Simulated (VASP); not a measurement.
# BN in VASP: further runs, part 2 of 2

VASP 6.6.1.

## (3) Single point, PBE+D3(BJ)

Contents of INCAR:

```
PREC     = Accurate       # precision mode
ENCUT    = 520            # plane-wave cutoff, eV
EDIFF    = 1E-6           # SCF threshold, eV
ISMEAR   = 0              # smearing method
SIGMA    = 0.02           # smearing width, eV
LREAL    = F              # projectors in reciprocal space
LASPH    = T              # aspherical terms in the spheres
NELM     = 120            # most SCF steps
ALGO     = Normal         # electronic algorithm
ISIF     = 2              # what is computed and relaxed
LWAVE    = F              # write WAVECAR
LCHARG   = F              # write CHGCAR
LDIPOL   = T            
IDIPOL   = 3            
DIPOL    = 0.5 0.5 0.500
GGA      = PE             # functional
IVDW     = 12             # dispersion correction
NBANDS   = 11             # bands
GGA_COMPAT= F            
NELMDL   = -8
```

Contents of KPOINTS:

```
Automatic mesh
0
Gamma
  12 12 1
```

Contents of POSCAR:

```
BN
1.0
    2.5620000000      0.0000000000      0.0000000000
   -1.2810000000      2.2187570845      0.0000000000
    0.0000000000      0.0000000000     28.0000000000
B N
1 1
Direct
    0.3333333333      0.6666666667      0.5153035714
    0.6666666667      0.3333333333      0.4846964286
```

Potentials or basis: VASP PAW PBE potentials, release 64 (B, N).

Launch:

```bash
$ cat potpaw_PBE.64/B/POTCAR potpaw_PBE.64/N/POTCAR > POTCAR
$ mpirun -np 1 vasp_std > vasp.out
```

OUTCAR:

```text
PREC = Accurate
   ENCUT = 520
   EDIFF = 1E-6
   ISMEAR = 0
   LREAL = F
   LASPH = T
   NELM = 120
   ISIF = 2
   GGA = PE
   IVDW = 12
   NELMDL = -8
 IVDW          = 12

 ion  position               nearest neighbor table
   1  0.333  0.667  0.515-   2 1.71   2 1.71   2 1.71
   2  0.667  0.333  0.485-   1 1.71   1 1.71   1 1.71

  LATTYP: Found a hexagonal cell.
 ALAT       =     2.5620000000
 C/A-ratio  =    10.9289617486

  Lattice vectors:

 A1 = (   2.5620000000,   0.0000000000,   0.0000000000)
 A2 = (  -1.2810000000,   2.2187570845,   0.0000000000)
 A3 = (   0.0000000000,   0.0000000000,  28.0000000000)

Analysis of symmetry for initial positions (statically):
=====================================================================
 Subroutine PRICEL returns:
 Original cell was already a primitive cell.

 Routine SETGRP: Setting up the symmetry group for a
 hexagonal supercell.

 Subroutine GETGRP returns: Found  6 space group operations
 (whereof  6 operations were pure point group operations)
 out of a pool of 24 trial point group operations.

The static configuration has the point symmetry C_3v.

Analysis of symmetry for dynamics (positions and initial velocities):
=====================================================================
 Subroutine PRICEL returns:
 Original cell was already a primitive cell.

 Routine SETGRP: Setting up the symmetry group for a
 hexagonal supercell.

 Subroutine GETGRP returns: Found  6 space group operations
 (whereof  6 operations were pure point group operations)
 out of a pool of 24 trial point group operations.

The dynamic configuration has the point symmetry C_3v.

 Subroutine INISYM returns: Found  6 space group operations
 (whereof  6 operations are pure point group operations),
 and found     1 'primitive' translations

----------------------------------------------------------------------------------------

                                     Primitive cell

[... 119 lines left out ...]
 maximum number of plane-waves:      4316
 NGX is ok and might be reduce to    20
   NGX =  9   NGY =  9   NGZ =105

 dipolmoment           0.000000      0.000000      0.000000 electrons x Angstroem

 number of electron       8.0000001 magnetization

 dipolmoment           0.000000      0.000000     -0.089307 electrons x Angstroem

 Free energy of the ion-electron system (eV)
  ---------------------------------------------------
  ext. energy  EPLUGINS =         0.00000000
  ---------------------------------------------------
  free energy    TOTEN  =       -12.52326046 eV

  energy without entropy =      -12.52257899  energy(sigma->0) =      -12.52291972

 E-fermi :  -4.2849     XC(G=0):  -1.7510

 val. band max:       -4.3000090799   @ k =   0.0833   0.0833   0.0000
 cond. band min:      -4.2778715892   @ k =   0.0833   0.0000   0.0000
 fundamental gap:      0.0221374908
 Fermi energy:        -4.2849052672

 k-point     1 :       0.0000    0.0000    0.0000
  band No.  band energies     occupation
      1     -21.2449      2.00000
      2     -10.7634      2.00000
      3      -4.6819      2.00000
      4      -3.6756      0.00000
      5      -3.6756      0.00000
      6      -0.7428      0.00000
      7      -0.0372      0.00000
      8       0.8575      0.00000
      9       1.9776      0.00000
     10       2.3278      0.00000
     11       2.7742      0.00000
[... 239 lines left out ...]
 k-point    19 :       0.3333    0.3333    0.0000
  band No.  band energies     occupation
      1     -17.3809      2.00000
      2     -10.6880      2.00000
      3      -9.9894      2.00000
      4      -6.2132      2.00000
      5      -3.1353      0.00000
      6       0.7842      0.00000
      7       3.9053      0.00000
      8       8.0458      0.00000
      9       8.5895      0.00000
     10       9.0439      0.00000
     11       9.2844      0.00000

------------------------ aborting loop because EDIFF is reached ----------------------------------------

 vacuum level on the upper side and lower side of the slab       (xc-potential included)        -1.403         1.385

 Edisp (eV)   -0.14492

 E8    (eV) :    -0.0464

  FORCE on cell =-STRESS in cart. coord.  units (eV):
  Direction    XX          YY          ZZ          XY          YZ          ZX
  --------------------------------------------------------------------------------------
  -------------------------------------------------------------------------------------
  Total      -1.79057    -1.79057    -8.14764     0.00000     0.00000    -0.00000
  in kB     -18.02416   -18.02416   -82.01544     0.00000     0.00000    -0.00000
  external pressure =      -39.35 kB  Pullay stress =        0.00 kB

 VOLUME and BASIS-vectors are now :
 -----------------------------------------------------------------------------
  energy-cutoff  :      520.00
  volume of cell :      159.16
      direct lattice vectors                 reciprocal lattice vectors
     2.562000000  0.000000000  0.000000000     0.390320062  0.225351393  0.000000000
    -1.281000000  2.218757084  0.000000000     0.000000000  0.450702786  0.000000000
     0.000000000  0.000000000 28.000000000     0.000000000  0.000000000  0.035714286

 POSITION                                       TOTAL-FORCE (eV/Angst)
 -----------------------------------------------------------------------------------
     -0.00000      1.47917     14.42850         0.000000     -0.000000     -9.493411
      1.28100      0.73959     13.57150        -0.000000      0.000000      9.493411
 -----------------------------------------------------------------------------------
    total drift:                               -0.000000      0.000000      0.000007

  FREE ENERGIE OF THE ION-ELECTRON SYSTEM (eV)
  ---------------------------------------------------
  free  energy   TOTEN  =       -12.6681845076 eV

  energy  without entropy=      -12.6675030363  energy(sigma->0) =      -12.66784377

 vacuum level on the upper side and lower side of the slab        -0.396         2.448
```

OSZICAR:

```text
N       E                     dE             d eps       ncg     rms          rms(c)
DAV:   1     0.585212029481E+02    0.58521E+02   -0.29069E+03   426   0.500E+02
DAV:   2    -0.732829424932E+01   -0.65849E+02   -0.54171E+02   674   0.926E+01
DAV:   3    -0.140868932274E+02   -0.67586E+01   -0.67482E+01   597   0.469E+01
[... 18 lines left out ...]
DAV:  22    -0.125232466084E+02   -0.14356E-04   -0.91649E-07   496   0.188E-03    0.865E-04
DAV:  23    -0.125232554820E+02   -0.88735E-05   -0.57657E-07   489   0.176E-03    0.407E-04
DAV:  24    -0.125232588326E+02   -0.33506E-05   -0.13185E-07   523   0.748E-04    0.252E-04
DAV:  25    -0.125232602037E+02   -0.13711E-05   -0.56647E-08   512   0.405E-04    0.204E-04
DAV:  26    -0.125232604587E+02   -0.25502E-06   -0.56131E-09   577   0.277E-04
   1 F= -.12668185E+02 E0= -.12667844E+02  d E =-.681471E-03
```

Run time: 42 s. Hardware: 1 thread of Intel Xeon 6975P-C (Granite Rapids), shared host; peak memory 0.27 GiB.

What came out:

```yaml
Free_energy: -12.6682 eV
Largest_force: 9.493 eV/Å
Band_gap_on_the_k_mesh: zero (band 4 reaches -3.68 eV, above the bottom of band 5 at -4.30 eV)
Dispersion_energy_per_atom: -0.072 eV
```

Forces on the atoms (eV/Å):
```
B    0.000  0.000 -9.493
N    0.000  0.000  9.493
```

## (4) Single point, PBE+D3(BJ)

Contents of INCAR:

```
  ALGO = Normal
  DIPOL = 0.5 0.5 0.500
  EDIFF = 1E-6
  ENCUT = 520
  GGA = PE
  GGA_COMPAT = F
  IDIPOL = 3
  ISIF = 2
  ISMEAR = 0
  IVDW = 12
  LASPH = T
  LCHARG = F
  LDIPOL = T
  LREAL = F
  LWAVE = F
  NBANDS = 11
  NELM = 120
  NELMDL = -8
  PREC = Accurate
  SIGMA = 0.02
```

Contents of KPOINTS:

```
k-points
0
Gamma
  12 12 1
```

Contents of POSCAR:

```
BN
1.0
    2.5620000000      0.0000000000      0.0000000000
   -1.2810000000      2.2187570845      0.0000000000
    0.0000000000      0.0000000000     28.0000000000
B N
1 1
Direct
    0.3333333333      0.6666666667      0.5025535714
    0.6666666667      0.3333333333      0.4974464286
```

Launch:

```bash
$ cat potpaw_PBE.64/B/POTCAR potpaw_PBE.64/N/POTCAR > POTCAR
$ mpirun -np 1 vasp_std > vasp.out
```

Wall time 35 s (1 thread of Intel Xeon 6975P-C (Granite Rapids), shared host); peak memory 0.27 GiB.

Results (log left out):

```
Free energy                : -17.5550 eV
Largest force              : 2.087 eV/Å
Band gap on the k mesh     : 4.38 eV, indirect (least direct gap 4.38 eV)
Dispersion energy per atom : -0.074 eV
```

Forces on the atoms (eV/Å):
```
B    0.000  0.000 -2.087
N    0.000  0.000  2.087
```

Levels at points of the mesh, in eV from the valence-band top:
```tsv
k point	band 2	band 3	band 4	band 5	band 6	band 7
(0.00, 0.00, 0.00)	-4.87	-1.26	-1.26	4.38	5.51	5.90
(0.50, 0.00, 0.00)	-8.54	-3.88	-0.82	4.47	9.06	12.03
```

## (5) Single point, PBE+D3(BJ)

Contents of INCAR:

```
PREC = Accurate ; ENCUT = 520
EDIFF = 1E-6 ; ISMEAR = 0
SIGMA = 0.02 ; LREAL = F
LASPH = T ; NELM = 120
ALGO = Normal ; ISIF = 2
LWAVE = F ; LCHARG = F
LDIPOL = T ; IDIPOL = 3
DIPOL = 0.5 0.5 0.500 ; GGA = PE
IVDW = 12 ; NBANDS = 11
GGA_COMPAT = F ; NELMDL = -8
```

Contents of KPOINTS:

```
Automatic mesh
0
Gamma
  12 12 1
```

Contents of POSCAR:

```
BN
1.0
    2.5620000000      0.0000000000      0.0000000000
   -1.2810000000      2.2187570845      0.0000000000
    0.0000000000      0.0000000000     28.0000000000
B N
1 1
Direct
    0.3333333333      0.6666666667      0.5076607143
    0.6666666667      0.3333333333      0.4923392857
```

Launch:

```bash
$ cat potpaw_PBE.64/B/POTCAR potpaw_PBE.64/N/POTCAR > POTCAR
$ mpirun -np 1 vasp_std > vasp.out
```

Run time: 38 s. Hardware: 1 thread of Intel Xeon 6975P-C (Granite Rapids), shared host; peak memory 0.27 GiB.

Results (log left out):

```yaml
Free_energy: -16.3693 eV
Largest_force: 6.178 eV/Å
Band_gap_on_the_k_mesh: 3.13 eV, indirect (least direct gap 3.24 eV)
Dispersion_energy_per_atom: -0.073 eV
```

Forces on the atoms (eV/Å):
```
B    0.000  0.000 -6.178
N    0.000  0.000  6.178
```

Levels at points of the mesh, in eV from the valence-band top:
```tsv
k point	band 2	band 3	band 4	band 5	band 6	band 7
(0.00, 0.00, 0.00)	-4.66	-0.11	-0.11	3.13	4.92	5.44
(0.50, 0.00, 0.00)	-7.83	-2.69	-0.72	3.50	8.75	11.32
```

## (6) Single point, PBE+D3(BJ)

Contents of INCAR:

```
PREC     = Accurate       # precision mode
ENCUT    = 520            # plane-wave cutoff, eV
EDIFF    = 1E-6           # SCF threshold, eV
ISMEAR   = 0              # smearing method
SIGMA    = 0.02           # smearing width, eV
LREAL    = False          # projectors in reciprocal space
LASPH    = True           # aspherical terms in the spheres
NELM     = 120            # most SCF steps
ALGO     = Normal         # electronic algorithm
ISIF     = 2              # what is computed and relaxed
LWAVE    = False          # write WAVECAR
LCHARG   = False          # write CHGCAR
LDIPOL   = True         
IDIPOL   = 3            
DIPOL    = 0.5 0.5 0.500
GGA      = PE             # functional
IVDW     = 12             # dispersion correction
NBANDS   = 11             # bands
GGA_COMPAT= False        
NELMDL   = -8
```

KPOINTS is that of step 5.

Contents of POSCAR:

```
BN
1.0
    2.5620000000      0.0000000000      0.0000000000
   -1.2810000000      2.2187570845      0.0000000000
    0.0000000000      0.0000000000     28.0000000000
B N
1 1
Direct
    0.3333333333      0.6666666667      0.5127500000
    0.6666666667      0.3333333333      0.4872500000
```

Potentials or basis: VASP PAW PBE potentials, release 64 (B, N).

Launch:

```bash
$ cat potpaw_PBE.64/B/POTCAR potpaw_PBE.64/N/POTCAR > POTCAR
$ mpirun -np 1 vasp_std > vasp.out
```

Run time: 36 s. Hardware: 1 thread of Intel Xeon 6975P-C (Granite Rapids), shared host; peak memory 0.27 GiB.

The run converged. Its results:

| Quantity | Value |
| --- | --- |
| Free energy | -14.0679 eV |
| Largest force | 9.824 eV/Å |
| Band gap on the k mesh | 0.14 eV, direct |
| Dispersion energy per atom | -0.073 eV |

Forces in eV/Å, atoms in the order of the input:
```
B    0.000  0.000 -9.824
N    0.000  0.000  9.824
```

Levels at points of the mesh, in eV from the valence-band top:
| k point | band 1 | band 2 | band 3 | band 4 | band 5 | band 6 | band 7 | band 8 |
| --- | --- | --- | --- | --- | --- | --- | --- | --- |
| (0.00, 0.00, 0.00) | -17.33 | -6.34 | 0.00 | 0.00 | 0.14 | 2.95 | 3.42 | 4.38 |
| (0.50, 0.00, 0.00) | -14.12 | -8.23 | -2.46 | -2.43 | 0.84 | 6.02 | 9.61 | 10.17 |
